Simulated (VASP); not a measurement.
# Si4N (P6/mmm) in VASP: relaxation of cell and atoms with PBE

Aim: the relaxation of cell and atoms of Si4N with PBE.

Everything below comes from runs of VASP 6.6.1. Logs are shortened: lines on timing, memory, paths and dates and some standing lists are left out, and cuts for length are marked.

## 1. The cell of the first run

Symmetry: P6/mmm, No. 191, hexagonal system. Conventional cell: a = 3.496 Å, b = 3.496 Å, c = 6.756 Å, α = 90.00°, β = 90.00°, γ = 120.00°. Within 2.2 Å of Si (site symmetry 6mm) lie 1 N at 1.63 Å. Si (site symmetry -6m2) has 3 N at 2.02 Å and 9 Si at 2.02 to 2.59 Å within 2.7 Å. N (site symmetry 6/mmm) has 8 Si at 1.63 to 2.02 Å within 2.2 Å.

The cell was generated, and may not be a known phase.

## 2. Relaxation of cell and atoms, PBE

INCAR

```
PREC = Accurate
ENCUT = 600
EDIFF = 1E-7
ISMEAR = 0
SIGMA = 0.2
LREAL = F
LASPH = T
NELM = 120
ALGO = Normal
ISIF = 3
LWAVE = F
LCHARG = F
GGA = PE
IBRION = 2
NSW = 36
EDIFFG = -0.08
GGA_COMPAT = F
NELMIN = 4
```

KPOINTS

```
regular mesh
0
Gamma
  5 5 3
```

POSCAR

```
Si4N
1.0
    3.4961483100      0.0000000000      0.0000000000
   -1.7480741500      3.0277532500      0.0000000000
    0.0000000000      0.0000000000      6.7561787300
Si N
4 1
Direct
    0.0000000000      0.0000000000      0.2413615600
    0.0000000000      0.0000000000      0.7586384400
    0.3333333300      0.6666666700      0.0000000000
    0.6666666700      0.3333333300      0.0000000000
    0.0000000000      0.0000000000      0.0000000000
```

Potentials or basis: VASP PAW PBE potentials, release 64 (Si, N).

On the command line:

```console
> cat potpaw_PBE.64/Si/POTCAR potpaw_PBE.64/N/POTCAR > POTCAR
> mpirun -np 1 vasp_std > vasp.out
```

OUTCAR:

```text
PREC = Accurate
   ENCUT = 600
   EDIFF = 1E-7
   ISMEAR = 0
   LREAL = F
   LASPH = T
   NELM = 120
   ISIF = 3
   GGA = PE
   IBRION = 2
   NSW = 36
   EDIFFG = -0.08
   NELMIN = 4

 ion  position               nearest neighbor table
   1  0.000  0.000  0.241-   5 1.63   4 2.59   3 2.59   3 2.59   4 2.59   4 2.59   3 2.59
   2  0.000  0.000  0.759-   5 1.63   4 2.59   3 2.59   3 2.59   4 2.59   4 2.59   3 2.59
   3  0.333  0.667  0.000-   5 2.02   4 2.02   4 2.02   5 2.02   5 2.02   4 2.02   1 2.59   2 2.59
                             1 2.59   2 2.59   1 2.59   2 2.59
   4  0.667  0.333  0.000-   5 2.02   3 2.02   3 2.02   5 2.02   5 2.02   3 2.02   1 2.59   2 2.59
                             2 2.59   1 2.59   2 2.59   1 2.59
   5  0.000  0.000  0.000-   1 1.63   2 1.63   3 2.02   4 2.02   3 2.02   4 2.02   4 2.02   3 2.02

  LATTYP: Found a hexagonal cell.
 ALAT       =     3.4961483100
 C/A-ratio  =     1.9324634229

  Lattice vectors:

 A1 = (   3.4961483100,   0.0000000000,   0.0000000000)
 A2 = (  -1.7480741500,   3.0277532500,   0.0000000000)
 A3 = (   0.0000000000,   0.0000000000,   6.7561787300)

Analysis of symmetry for initial positions (statically):
=====================================================================
 Subroutine PRICEL returns:
 Original cell was already a primitive cell.

 Routine SETGRP: Setting up the symmetry group for a
 hexagonal supercell.

 Subroutine GETGRP returns: Found 24 space group operations
 (whereof 24 operations were pure point group operations)
 out of a pool of 24 trial point group operations.

The static configuration has the point symmetry D_6h.

Analysis of symmetry for dynamics (positions and initial velocities):
=====================================================================
 Subroutine PRICEL returns:
 Original cell was already a primitive cell.

 Routine SETGRP: Setting up the symmetry group for a
 hexagonal supercell.

 Subroutine GETGRP returns: Found 24 space group operations
 (whereof 24 operations were pure point group operations)
 out of a pool of 24 trial point group operations.

The dynamic configuration has the point symmetry D_6h.

 Subroutine INISYM returns: Found 24 space group operations
 (whereof 24 operations are pure point group operations),
 and found     1 'primitive' translations

----------------------------------------------------------------------------------------

                                     Primitive cell

  volume of cell :      71.5174

  direct lattice vectors                    reciprocal lattice vectors
     3.496148310  0.000000000  0.000000000     0.286029056  0.165138952  0.000000000
    -1.748074150  3.027753250  0.000000000     0.000000000  0.330277905  0.000000000
     0.000000000  0.000000000  6.756178730     0.000000000  0.000000000  0.148012662

  length of vectors
     3.496148310  3.496148306  6.756178730     0.330277905  0.330277905  0.148012662

  position of ions in fractional coordinates (direct lattice)
     0.000000000  0.000000000  0.241361560
     0.000000000  0.000000000  0.758638440
     0.333333330  0.666666670  0.000000000
     0.666666670  0.333333330  0.000000000
     0.000000000  0.000000000  0.000000000

  ion indices of the primitive-cell ions
   primitive index   ion index
                 1           1
                 2           2
                 3           3
                 4           4
                 5           5

----------------------------------------------------------------------------------------

 KPOINTS: regular mesh

Automatic generation of k-mesh.
 Grid dimensions read from file:
 generate k-points for:    5    5    3

 Generating k-lattice:

  Cartesian coordinates                     Fractional coordinates (reciprocal lattice)
     0.057205811  0.033027790  0.000000000     0.200000000  0.000000000  0.000000000
     0.000000000  0.066055581  0.000000000     0.000000000  0.200000000  0.000000000
     0.000000000  0.000000000  0.049337554     0.000000000  0.000000000  0.333333333

  Length of vectors
     0.066055581  0.066055581  0.049337554

  Shift w.r.t. Gamma in fractional coordinates (k-lattice)
     0.000000000  0.000000000  0.000000000

 Subroutine IBZKPT returns following result:
 ===========================================

 Found     10 irreducible k-points:

 Following reciprocal coordinates:
            Coordinates               Weight
  0.000000  0.000000  0.000000      1.000000
  0.200000  0.000000  0.000000      6.000000
  0.400000  0.000000  0.000000      6.000000
  0.200000  0.200000  0.000000      6.000000
  0.400000  0.200000  0.000000      6.000000
  0.000000  0.000000  0.333333      2.000000
  0.200000  0.000000  0.333333     12.000000
  0.400000  0.000000  0.333333     12.000000
  0.200000  0.200000  0.333333     12.000000
  0.400000  0.200000  0.333333     12.000000
   k-points           NKPTS =     10   k-points in BZ     NKDIM =     10   number of bands    NBANDS=     14
   number of dos      NEDOS =    301   number of ions     NIONS =      5
   total plane-waves  NPLWV =  42336
   dimension x,y,z NGX =    28 NGY =   28 NGZ =   54
   dimension x,y,z NGXF=    56 NGYF=   56 NGZF=  108
   ions per type =               4   1
   NGX,Y,Z   is equivalent  to a cutoff of  13.31, 13.31, 13.29 a.u.
   NGXF,Y,Z  is equivalent  to a cutoff of  26.63, 26.63, 26.58 a.u.
 SYSTEM =  unknown system
   PREC   = accura    normal or accurate (medium, high low for compatibility)
   ISTART =      0    job   : 0-new  1-cont  2-samecut
   ICHARG =      2    charge: 1-file 2-atom 10-const
   ISPIN  =      1    spin polarized calculation?
   LNONCOLLINEAR =      F non collinear calculations
   LSORBIT =      F    spin-orbit coupling
   LASPH  =      T    aspherical Exc in radial PAW
   ENCUT  =  600.0 eV  44.10 Ry    6.64 a.u.   6.98  6.98 13.49*2*pi/ulx,y,z
   NELM   =    120;   NELMIN=  4; NELMDL= -5     # of ELM steps
   EDIFF  = 0.1E-06   stopping-criterion for ELM
   LREAL  =      F    real-space projection
   EDIFFG = -.8E-01   stopping-criterion for IOM
   NSW    =     36    number of steps for IOM
   IBRION =      2    ionic relax: 0-MD 1-quasi-New 2-CG
   NFREE  =      1    steps in history (QN), initial steepest desc. (CG)
   ISIF   =      3    stress and relaxation
   ISYM   =      2    0-nonsym 1-usesym 2-fastsym
   POTIM  = 0.5000    time-step for ionic-motion
   TEBEG  =    0.0;   TEEND  =   0.0 temperature during run
   PSTRESS=    0.0 pullay stress
   NELECT =      21.0000    total number of electrons
   NUPDOWN=      -1.0000    fix difference up-down
   EMIN   =  10.00;   EMAX   =-10.00  energy-range for DOS
   EFERMI =   0.00;   METHOD = LEGACY
   ISMEAR =     0;   SIGMA  =   0.20  broadening in eV -4-tet -1-fermi 0-gaus
   EFERMI_NEDOS =   21; number of points for ismear=-14 and -15
   IALGO  =     38    algorithm
   IMIX   =      4    mixing-type and parameters
     AMIX     =   0.40;   BMIX     =  1.00
     AMIX_MAG =   1.60;   BMIX_MAG =  1.00
  volume/ion in A,a.u.               =      14.30        96.52
  Fermi-wavevector in a.u.,A,eV,Ry     =   1.088122  2.056252 16.109416  1.184009
  Thomas-Fermi vector in A             =   2.224296
   LORBIT       =      0    0 simple, 1 ext, 2 COOP (PROOUT), +10 PAW based schemes
   GGA     = PE    functional components
   LHFCALC =     F    Hartree Fock is set to
   AEXX    =    0.0000 exact exchange contribution
   IVDW    =     0    specifies the selected vdW correction
   LEPSILON=     F    determine dielectric tensor
   LRPA    =     F    only Hartree local field effects (RPA)
 conjugate gradient relaxation of ions
 non-spin polarized calculation
 Gauss-broadening in eV      SIGMA  =   0.20
  energy-cutoff  :      600.00
  volume of cell :       71.52
 maximum number of plane-waves:      2407
 NGX is ok and might be reduce to    28

--------------------------------------- Ionic step        1  -------------------------------------------

 number of electron      21.0000003 magnetization

 Free energy of the ion-electron system (eV)
  ---------------------------------------------------
  ext. energy  EPLUGINS =         0.00000000
  ---------------------------------------------------
  free energy    TOTEN  =       -18.52737107 eV

  energy without entropy =      -18.50928164  energy(sigma->0) =      -18.51832635

 E-fermi :   8.2815     XC(G=0): -10.0634

 val. band max:        8.0261761981   @ k =   0.2000   0.2000   0.3333
 cond. band min:       8.3810329057   @ k =   0.4000   0.0000   0.3333
 fundamental gap:      0.3548567076
 Fermi energy:         8.2814878283

 k-point     1 :       0.0000    0.0000    0.0000
  band No.  band energies     occupation
      1     -14.1511      2.00000
      2      -5.2029      2.00000
      3      -1.3971      2.00000
      4      -1.3971      2.00000
      5      -0.7302      2.00000
      6       2.0586      2.00000
      7       3.3681      2.00000
      8       4.2199      2.00000
      9       4.2199      2.00000
     10       8.5487      0.05883
     11       9.9015      0.00000
     12      10.1010      0.00000
     13      10.1010      0.00000
     14      11.0050      0.00000
[... 228 lines left out ...]
--------------------------------------- Ionic step        3  -------------------------------------------

 number of electron      21.0000002 magnetization

 E-fermi :   4.7424     XC(G=0):  -8.8550

 val. band max:        4.7211810883   @ k =   0.4000   0.0000   0.3333
 cond. band min:       4.7528728494   @ k =   0.2000   0.2000   0.3333
 fundamental gap:      0.0316917611
 Fermi energy:         4.7424146207

 k-point     1 :       0.0000    0.0000    0.0000
  band No.  band energies     occupation
      1     -12.5709      2.00000
      2      -5.1386      2.00000
      3      -3.5293      2.00000
      4      -1.9010      2.00000
      5      -1.0024      2.00000
      6      -1.0024      2.00000
      7       1.4619      2.00000
      8       2.0296      2.00000
      9       2.0296      2.00000
     10       4.3426      1.99531
     11       4.6605      1.43741
     12       5.5089      0.00000
     13       6.1968      0.00000
     14       6.1968      0.00000
[... 183 lines left out ...]
  FREE ENERGIE OF THE ION-ELECTRON SYSTEM (eV)
  ---------------------------------------------------
  free  energy   TOTEN  =       -23.6418290178 eV

  energy  without entropy=      -23.5599514800  energy(sigma->0) =      -23.60089025

[... ionic steps 4 to 20 ...]

--------------------------------------- Ionic step       21  -------------------------------------------

 number of electron      21.0000001 magnetization

------------------------ aborting loop because EDIFF is reached ----------------------------------------
[... 73 lines left out ...]
--------------------------------------- Ionic step       23  -------------------------------------------

 number of electron      21.0000002 magnetization

 Free energy of the ion-electron system (eV)
  ---------------------------------------------------
  ext. energy  EPLUGINS =         0.00000000
  ---------------------------------------------------
  free energy    TOTEN  =       -25.03992395 eV

  energy without entropy =      -24.99274995  energy(sigma->0) =      -25.01633695

 E-fermi :   3.3102     XC(G=0):  -7.8585

 val. band max:        3.2040862598   @ k =   0.4000   0.0000   0.3333
 cond. band min:       3.3276189941   @ k =   0.4000   0.0000   0.0000
 fundamental gap:      0.1235327343
 Fermi energy:         3.3101889770

 k-point     1 :       0.0000    0.0000    0.0000
  band No.  band energies     occupation
      1     -13.8685      2.00000
      2      -6.6059      2.00000
      3      -5.5185      2.00000
      4      -2.3744      2.00000
      5      -2.3744      2.00000
      6      -1.8864      2.00000
      7      -0.2306      2.00000
      8       0.7894      2.00000
      9       0.7894      2.00000
     10       1.0883      2.00000
     11       3.0624      1.92029
     12       4.1334      0.00000
     13       4.1334      0.00000
     14       6.0295      0.00000
[... 183 lines left out ...]
  FREE ENERGIE OF THE ION-ELECTRON SYSTEM (eV)
  ---------------------------------------------------
  free  energy   TOTEN  =       -25.0399239518 eV

  energy  without entropy=      -24.9927499486  energy(sigma->0) =      -25.01633695

 reached required accuracy - stopping structural energy minimisation
```

Wall time 3.6 min (1 thread of Intel Xeon 8481C, shared host); peak memory 0.19 GiB.

Results:

- Free energy: -25.0399 eV
- Relaxed volume: 24.90 Å³/atom
- Relaxed cell: a = 4.451 Å, b = 4.451 Å, c = 7.256 Å, α = 90.00°, β = 90.00°, γ = 120.00°
- Space group after relaxing (to 0.1 Å): P6/mmm (No. 191)
- Pressure after relaxing: 0.2 GPa
- Largest force after relaxing: 0.039 eV/Å
- Band gap on the k mesh: zero (an odd number of electrons rules out a gap without spin polarisation)

Forces in eV/Å, atoms in the order of the input:
```
Si   0.000  0.000  0.039
Si   0.000  0.000 -0.039
Si   0.000  0.000  0.000
Si   0.000  0.000  0.000
N    0.000  0.000  0.000
```

Stress tensor (GPa, compression positive):
```
0.04 0.00 0.00
0.00 0.04 0.00
0.00 0.00 0.43
```

Final structure:
```
CELL_PARAMETERS angstrom
4.45126 0.00000 0.00000
-2.22563 3.85491 0.00000
0.00000 0.00000 7.25602
ATOMIC_POSITIONS crystal
Si 0.00000 0.00000 0.23016
Si 0.00000 0.00000 0.76984
Si 0.33333 0.66667 0.00000
Si 0.66667 0.33333 0.00000
N 0.00000 0.00000 0.00000
```

Caveat: the k points lie up to 0.33 Å⁻¹ apart in the final cell, too coarse for converged energies and pressures of a metal; the volume moved by over 15 % at a fixed basis, so the end points are rough; an odd number of electrons without spin polarisation forces a metal; a magnetic or distorted state may lie lower; the relaxation stopped at a loose force limit of 0.08 eV/Å, so its end isn't a converged minimum.

The gap in the log of VASP goes by the Fermi energy; the results here count the filled bands.